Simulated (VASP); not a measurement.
## LaH: relaxation of cell and atoms with PBE

Crystal: LaH.

```xyz
2
Lattice="3.3468 0.0000 0.0000 0.0000 3.3468 0.0000 0.0000 0.0000 3.3468" Properties=species:S:1:pos:R:3 pbc="T T T"
La    0.0000    0.0000    0.0000
H     1.6734    1.6734    1.6734
```

The cell was generated, and may not be a known phase.

```
Program                : VASP 6.6.1
Task                   : relaxation of cell and atoms
Functional             : PBE
Potentials or basis    : VASP PAW PBE potentials, release 64 (La, H)
Cutoff                 : 500 eV
k mesh                 : 6 × 6 × 6
Occupations            : gaussian, width 0.2 eV
Spin                   : no spin polarisation
Dipole correction      : no
Further INCAR settings : ALGO = Normal; EDIFF = 1e-07; IBRION = 2; EDIFFG = -0.08; NSW = 36; ISIF = 3
```

```
Relaxed volume                        : 17.33 Å³/atom
Relaxed cell                          : a = 3.260 Å, b = 3.260 Å, c = 3.260 Å, α = 90.00°, β = 90.00°, γ = 90.00°
Space group after relaxing (to 0.1 Å) : Pm-3m (No. 221)
Energy gained by relaxing             : 14.5 meV/atom
Ionic steps                           : 3
Pressure after relaxing               : -0.1 GPa
Band gap on the k mesh                : zero (bands 6 and 7 overlap by 2.32 eV)
```

The path:
| step | energy change (eV) | largest force (eV/Å) | pressure (GPa) | volume (Å³) |
| --- | --- | --- | --- | --- |
| 1 | 0.0000 | 0.0000 | -2.87 | 37.49 |
| 2 | -0.0241 | 0.0000 | -1.32 | 35.69 |
| 3 | -0.0289 | 0.0000 | -0.13 | 34.66 |

Final structure:
```
La H
1.0
     3.26040    0.00000    0.00000
     0.00000    3.26040    0.00000
     0.00000    0.00000    3.26040
La H
1 1
Direct
  0.00000 0.00000 0.00000
  0.50000 0.50000 0.50000
```

Levels at points of the mesh, in eV from the Fermi level:
```tsv
k point	band 2	band 3	band 4	band 5	band 6	band 7	band 8	band 9	band 10
(0.00, 0.00, 0.00)	-15.80	-15.80	-15.80	-6.23	-1.53	-1.53	1.91	1.91	1.91
(0.50, 0.00, 0.00)	-18.12	-15.56	-15.56	-3.62	-1.19	-0.59	1.30	1.82	2.06
(0.50, 0.50, 0.00)	-17.68	-17.68	-15.33	-5.71	0.35	1.32	1.32	1.97	2.14
(0.50, 0.50, 0.50)	-17.34	-17.34	-17.34	-3.33	-1.91	-1.91	-1.91	2.04	2.04
```

Run time: 23 s on 1 thread of Intel Xeon 8481C, with other jobs on the host, peak memory 0.16 GiB.

Caveat: spin-orbit coupling is left out, which moves the levels of the heavy elements.
